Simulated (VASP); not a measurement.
# P3C (P-3m1) in VASP: single point with PBE

Aim: the single point of P3C with PBE.

Program: VASP 6.6.1. These are calculated values, not measurements. Logs are shortened: lines on timing, memory, paths and dates and some standing lists are left out, and cuts for length are marked.

## 1. The cell of the first run

Symmetry: P-3m1, No. 164, trigonal system. Conventional cell: a = 6.221 Å, b = 6.221 Å, c = 4.116 Å, α = 90.00°, β = 90.00°, γ = 120.00°. Within 2.4 Å of P (site symmetry m) lie 1 C at 1.79 Å and 2 P at 2.28 Å. Within 2.4 Å of C (site symmetry 3m) lie 3 P at 1.79 Å.

## 2. Single point, PBE

INCAR reads:

```
PREC = Accurate ; ENCUT = 600
EDIFF = 1E-6 ; ISMEAR = 0
SIGMA = 0.1 ; LREAL = F
LASPH = T ; NELM = 120
ALGO = Normal ; ISIF = 2
LWAVE = F ; LCHARG = F
GGA = PE ; NBANDS = 29
GGA_COMPAT = F
```

KPOINTS reads:

```
Automatic mesh
0
Gamma
  3 3 4
```

POSCAR reads:

```
P3C
1.0
    6.2212515123      0.0000000000      0.0000000000
   -3.1106257561      5.3877618530      0.0000000000
    0.0000000000      0.0000000000      4.1164564421
P C
6 2
Direct
    0.1714379597      0.3428759193      0.8378154670
    0.1714379597      0.8285620403      0.8378154670
    0.6571240807      0.8285620403      0.8378154670
    0.8285620403      0.1714379597      0.1621845330
    0.3428759193      0.1714379597      0.1621845330
    0.8285620403      0.6571240807      0.1621845330
    0.3333333333      0.6666666667      0.9300412954
    0.6666666667      0.3333333333      0.0699587046
```

Potentials or basis: VASP PAW PBE potentials, release 64 (P, C).

Started as:

```sh
> cat potpaw_PBE.64/P/POTCAR potpaw_PBE.64/C/POTCAR > POTCAR
> mpirun -np 1 vasp_std > vasp.out
```

OUTCAR:

```text
PREC = Accurate
   ENCUT = 600
   EDIFF = 1E-6
   ISMEAR = 0
   LREAL = F
   LASPH = T
   NELM = 120
   ISIF = 2
   GGA = PE

 ion  position               nearest neighbor table
   1  0.171  0.343  0.838-   7 1.79   5 2.28   4 2.28
   2  0.171  0.829  0.838-   7 1.79   5 2.28   6 2.28
   3  0.657  0.829  0.838-   7 1.79   6 2.28   4 2.28
   4  0.829  0.171  0.162-   8 1.79   3 2.28   1 2.28
   5  0.343  0.171  0.162-   8 1.79   1 2.28   2 2.28
   6  0.829  0.657  0.162-   8 1.79   3 2.28   2 2.28
   7  0.333  0.667  0.930-   2 1.79   1 1.79   3 1.79
   8  0.667  0.333  0.070-   4 1.79   6 1.79   5 1.79

  LATTYP: Found a hexagonal cell.
 ALAT       =     6.2212515123
 C/A-ratio  =     0.6616765829

  Lattice vectors:

 A1 = (   6.2212515123,   0.0000000000,   0.0000000000)
 A2 = (  -3.1106257561,   5.3877618530,   0.0000000000)
 A3 = (   0.0000000000,   0.0000000000,   4.1164564421)

Analysis of symmetry for initial positions (statically):
=====================================================================
 Subroutine PRICEL returns:
 Original cell was already a primitive cell.

 Routine SETGRP: Setting up the symmetry group for a
 hexagonal supercell.

 Subroutine GETGRP returns: Found 12 space group operations
 (whereof 12 operations were pure point group operations)
 out of a pool of 24 trial point group operations.

The static configuration has the point symmetry D_3d.

Analysis of symmetry for dynamics (positions and initial velocities):
=====================================================================
 Subroutine PRICEL returns:
 Original cell was already a primitive cell.

 Routine SETGRP: Setting up the symmetry group for a
 hexagonal supercell.

 Subroutine GETGRP returns: Found 12 space group operations
 (whereof 12 operations were pure point group operations)
 out of a pool of 24 trial point group operations.

The dynamic configuration has the point symmetry D_3d.

 Subroutine INISYM returns: Found 12 space group operations
 (whereof 12 operations are pure point group operations),
 and found     1 'primitive' translations

----------------------------------------------------------------------------------------

                                     Primitive cell

  volume of cell :     137.9779

  direct lattice vectors                    reciprocal lattice vectors
     6.221251512  0.000000000  0.000000000     0.160739362  0.092802914  0.000000000
    -3.110625756  5.387761853  0.000000000     0.000000000  0.185605828  0.000000000
     0.000000000  0.000000000  4.116456442     0.000000000  0.000000000  0.242927385

  length of vectors
     6.221251512  6.221251512  4.116456442     0.185605828  0.185605828  0.242927385

  position of ions in fractional coordinates (direct lattice)
     0.171437960  0.342875919  0.837815467
     0.171437960  0.828562040  0.837815467
     0.657124081  0.828562040  0.837815467
     0.828562040  0.171437960  0.162184533
     0.342875919  0.171437960  0.162184533
     0.828562040  0.657124081  0.162184533
     0.333333333  0.666666667  0.930041295
     0.666666667  0.333333333  0.069958705

  ion indices of the primitive-cell ions
   primitive index   ion index
                 1           1
                 2           2
                 3           3
                 4           4
                 5           5
                 6           6
                 7           7
                 8           8

----------------------------------------------------------------------------------------

 KPOINTS: Automatic mesh

Automatic generation of k-mesh.
 Grid dimensions read from file:
 generate k-points for:    3    3    4

 Generating k-lattice:

  Cartesian coordinates                     Fractional coordinates (reciprocal lattice)
     0.053579787  0.030934305  0.000000000     0.333333333 -0.000000000  0.000000000
     0.000000000  0.061868609  0.000000000     0.000000000  0.333333333  0.000000000
     0.000000000  0.000000000  0.060731846     0.000000000  0.000000000  0.250000000

  Length of vectors
     0.061868609  0.061868609  0.060731846

  Shift w.r.t. Gamma in fractional coordinates (k-lattice)
     0.000000000  0.000000000  0.000000000

 Subroutine IBZKPT returns following result:
 ===========================================

 Found     10 irreducible k-points:

 Following reciprocal coordinates:
            Coordinates               Weight
  0.000000  0.000000  0.000000      1.000000
  0.333333 -0.000000  0.000000      6.000000
  0.333333  0.333333  0.000000      2.000000
  0.000000  0.000000  0.250000      2.000000
  0.333333 -0.000000  0.250000      6.000000
  0.000000  0.333333  0.250000      6.000000
  0.333333  0.333333  0.250000      4.000000
  0.000000  0.000000  0.500000      1.000000
  0.333333 -0.000000  0.500000      6.000000
  0.333333  0.333333  0.500000      2.000000
   k-points           NKPTS =     10   k-points in BZ     NKDIM =     10   number of bands    NBANDS=     29
   number of dos      NEDOS =    301   number of ions     NIONS =      8
   total plane-waves  NPLWV =  90000
   dimension x,y,z NGX =    50 NGY =   50 NGZ =   36
   dimension x,y,z NGXF=   100 NGYF=  100 NGZF=   72
   ions per type =               6   2
   NGX,Y,Z   is equivalent  to a cutoff of  13.36, 13.36, 14.54 a.u.
   NGXF,Y,Z  is equivalent  to a cutoff of  26.72, 26.72, 29.08 a.u.
 SYSTEM =  unknown system
   PREC   = accura    normal or accurate (medium, high low for compatibility)
   ISTART =      0    job   : 0-new  1-cont  2-samecut
   ICHARG =      2    charge: 1-file 2-atom 10-const
   ISPIN  =      1    spin polarized calculation?
   LNONCOLLINEAR =      F non collinear calculations
   LSORBIT =      F    spin-orbit coupling
   LASPH  =      T    aspherical Exc in radial PAW
   ENCUT  =  600.0 eV  44.10 Ry    6.64 a.u.  12.43 12.43  8.22*2*pi/ulx,y,z
   NELM   =    120;   NELMIN=  2; NELMDL= -5     # of ELM steps
   EDIFF  = 0.1E-05   stopping-criterion for ELM
   LREAL  =      F    real-space projection
   EDIFFG = 0.1E-04   stopping-criterion for IOM
   NSW    =      0    number of steps for IOM
   IBRION =     -1    ionic relax: 0-MD 1-quasi-New 2-CG
   NFREE  =      0    steps in history (QN), initial steepest desc. (CG)
   ISIF   =      2    stress and relaxation
   ISYM   =      2    0-nonsym 1-usesym 2-fastsym
   POTIM  = 0.5000    time-step for ionic-motion
   TEBEG  =    0.0;   TEEND  =   0.0 temperature during run
   PSTRESS=    0.0 pullay stress
   NELECT =      38.0000    total number of electrons
   NUPDOWN=      -1.0000    fix difference up-down
   EMIN   =  10.00;   EMAX   =-10.00  energy-range for DOS
   EFERMI =   0.00;   METHOD = LEGACY
   ISMEAR =     0;   SIGMA  =   0.10  broadening in eV -4-tet -1-fermi 0-gaus
   EFERMI_NEDOS =   21; number of points for ismear=-14 and -15
   IALGO  =     38    algorithm
   IMIX   =      4    mixing-type and parameters
     AMIX     =   0.40;   BMIX     =  1.00
     AMIX_MAG =   1.60;   BMIX_MAG =  1.00
  volume/ion in A,a.u.               =      17.25       116.39
  Fermi-wavevector in a.u.,A,eV,Ry     =   1.065122  2.012789 15.435612  1.134485
  Thomas-Fermi vector in A             =   2.200663
   LORBIT       =      0    0 simple, 1 ext, 2 COOP (PROOUT), +10 PAW based schemes
   GGA     = PE    functional components
   LHFCALC =     F    Hartree Fock is set to
   AEXX    =    0.0000 exact exchange contribution
   IVDW    =     0    specifies the selected vdW correction
   LEPSILON=     F    determine dielectric tensor
   LRPA    =     F    only Hartree local field effects (RPA)
 non-spin polarized calculation
 Gauss-broadening in eV      SIGMA  =   0.10
  energy-cutoff  :      600.00
  volume of cell :      137.98
 maximum number of plane-waves:      4660
 NGX is ok and might be reduce to    50

 number of electron      38.0000001 magnetization

 Free energy of the ion-electron system (eV)
  ---------------------------------------------------
  ext. energy  EPLUGINS =         0.00000000
  ---------------------------------------------------
  free energy    TOTEN  =       -47.45095327 eV

  energy without entropy =      -47.44133778  energy(sigma->0) =      -47.44614553

 E-fermi :   5.7582     XC(G=0):  -9.6273

 val. band max:        5.7408929780   @ k =   0.3333   0.3333   0.5000
 cond. band min:       5.7876015488   @ k =   0.0000   0.0000   0.2500
 fundamental gap:      0.0467085709
 Fermi energy:         5.7581580525

 k-point     1 :       0.0000    0.0000    0.0000
  band No.  band energies     occupation
      1     -10.7090      2.00000
      2      -8.5559      2.00000
      3      -6.6822      2.00000
      4      -6.6822      2.00000
      5      -5.2822      2.00000
      6      -5.2303      2.00000
[... 21 lines left out ...]
     28       9.9146      0.00000
     29      10.8566      0.00000

 k-point     2 :       0.3333   -0.0000    0.0000
  band No.  band energies     occupation
      1     -10.2915      2.00000
      2      -9.1389      2.00000
      3      -7.7534      2.00000
      4      -7.0406      2.00000
      5      -4.6829      2.00000
      6      -4.3965      2.00000
[... 21 lines left out ...]
     28       9.9040      0.00000
     29      10.5935      0.00000

 k-point     3 :       0.3333    0.3333    0.0000
  band No.  band energies     occupation
      1      -9.6602      2.00000
      2      -9.6602      2.00000
      3      -8.6341      2.00000
      4      -5.8578      2.00000
      5      -5.8578      2.00000
      6      -3.0298      2.00000
[... 21 lines left out ...]
     28      10.5612      0.00000
     29      10.5612      0.00000

 k-point     4 :       0.0000    0.0000    0.2500
  band No.  band energies     occupation
      1     -10.5866      2.00000
      2      -8.5697      2.00000
      3      -6.5399      2.00000
      4      -6.5399      2.00000
      5      -5.1676      2.00000
      6      -5.1486      2.00000
[... 21 lines left out ...]
     28      10.8348      0.00000
     29      10.8559      0.00000

 k-point     5 :       0.3333   -0.0000    0.2500
  band No.  band energies     occupation
      1     -10.1817      2.00000
      2      -9.0862      2.00000
      3      -7.6322      2.00000
      4      -6.8934      2.00000
      5      -4.6793      2.00000
      6      -4.3702      2.00000
[... 21 lines left out ...]
     28      10.5180      0.00000
     29      11.0028      0.00000

 k-point     6 :       0.0000    0.3333    0.2500
  band No.  band energies     occupation
      1     -10.1819      2.00000
      2      -9.0848      2.00000
      3      -7.6356      2.00000
      4      -6.8934      2.00000
      5      -4.6592      2.00000
      6      -4.3729      2.00000
[... 21 lines left out ...]
     28      10.1729      0.00000
     29      11.0739      0.00000

 k-point     7 :       0.3333    0.3333    0.2500
  band No.  band energies     occupation
      1      -9.5823      2.00000
      2      -9.5823      2.00000
      3      -8.4602      2.00000
      4      -5.7821      2.00000
      5      -5.7821      2.00000
      6      -3.3288      2.00000
[... 21 lines left out ...]
     28      10.7913      0.00000
     29      10.8536      0.00000

 k-point     8 :       0.0000    0.0000    0.5000
  band No.  band energies     occupation
      1     -10.4510      2.00000
      2      -8.5948      2.00000
      3      -6.3808      2.00000
      4      -6.3808      2.00000
      5      -5.0676      2.00000
      6      -5.0676      2.00000
[... 21 lines left out ...]
     28      10.2757      0.00000
     29      11.6452      0.00000

 k-point     9 :       0.3333   -0.0000    0.5000
  band No.  band energies     occupation
      1     -10.0621      2.00000
      2      -9.0367      2.00000
      3      -7.4937      2.00000
      4      -6.7276      2.00000
      5      -4.6915      2.00000
      6      -4.3648      2.00000
[... 21 lines left out ...]
     28      10.9118      0.00000
     29      11.4269      0.00000

 k-point    10 :       0.3333    0.3333    0.5000
  band No.  band energies     occupation
      1      -9.5006      2.00000
      2      -9.5006      2.00000
      3      -8.2608      2.00000
      4      -5.7028      2.00000
      5      -5.7028      2.00000
      6      -3.7006      2.00000
[... 21 lines left out ...]
     28      10.8842      0.00000
     29      11.0486      0.00000

------------------------ aborting loop because EDIFF is reached ----------------------------------------

  FORCE on cell =-STRESS in cart. coord.  units (eV):
  Direction    XX          YY          ZZ          XY          YZ          ZX
  --------------------------------------------------------------------------------------
  -------------------------------------------------------------------------------------
  Total       -0.3067107     -0.3067107     -0.3888404     -0.0000000      0.0000000     -0.0000000
  in kB       -3.5614749     -3.5614749     -4.5151509     -0.0000000      0.0000000     -0.0000000
  external PRESSURE =      -3.8793669 kB  Pullay stress =       0.0000000 kB

 VOLUME and BASIS-vectors are now :
 -----------------------------------------------------------------------------
  energy-cutoff  :      600.00
  volume of cell :      137.98
      direct lattice vectors                 reciprocal lattice vectors
     6.221251512  0.000000000  0.000000000     0.160739362  0.092802914  0.000000000
    -3.110625756  5.387761853  0.000000000     0.000000000  0.185605828  0.000000000
     0.000000000  0.000000000  4.116456442     0.000000000  0.000000000  0.242927385

 POSITION                                       TOTAL-FORCE (eV/Angst)
 -----------------------------------------------------------------------------------
      0.00000      1.84733      3.44883         0.000000      0.045871      0.036257
     -1.51079      4.46409      3.44883         0.039725     -0.022935      0.036257
      1.51079      4.46409      3.44883        -0.039725     -0.022935      0.036257
      4.62141      0.92367      0.66763        -0.039725      0.022935     -0.036257
      1.59984      0.92367      0.66763         0.039725      0.022935     -0.036257
      3.11063      3.54043      0.66763        -0.000000     -0.045871     -0.036257
     -0.00000      3.59184      3.82847         0.000000     -0.000000     -0.039442
      3.11063      1.79592      0.28798         0.000000      0.000000      0.039442
 -----------------------------------------------------------------------------------
    total drift:                               -0.000000     -0.000000     -0.000000

  FREE ENERGIE OF THE ION-ELECTRON SYSTEM (eV)
  ---------------------------------------------------
  free  energy   TOTEN  =       -47.4509532740 eV

  energy  without entropy=      -47.4413377786  energy(sigma->0) =      -47.44614553
```

Run time: 43 s. Hardware: 1 thread of Intel Xeon 8481C, shared host; peak memory 0.28 GiB.

Results:

```yaml
Free_energy: -47.4510 eV
Pressure: -0.4 GPa
Largest_force: 0.058 eV/Å
Band_gap_on_the_k_mesh: zero (bands 19 and 20 overlap by 1.33 eV)
```

Forces in eV/Å, atoms in the order of the input:
```
P    0.000  0.046  0.036
P    0.040 -0.023  0.036
P   -0.040 -0.023  0.036
P   -0.040  0.023 -0.036
P    0.040  0.023 -0.036
P    0.000 -0.046 -0.036
C    0.000  0.000 -0.039
C    0.000  0.000  0.039
```

Stress tensor (GPa, compression positive):
```
-0.36  0.00  0.00
 0.00 -0.36  0.00
 0.00  0.00 -0.45
```

Caveat: the k points lie up to 0.39 Å⁻¹ apart, too coarse for converged energies and pressures of a metal.

The gap in the log of VASP goes by the Fermi energy; the results here count the filled bands.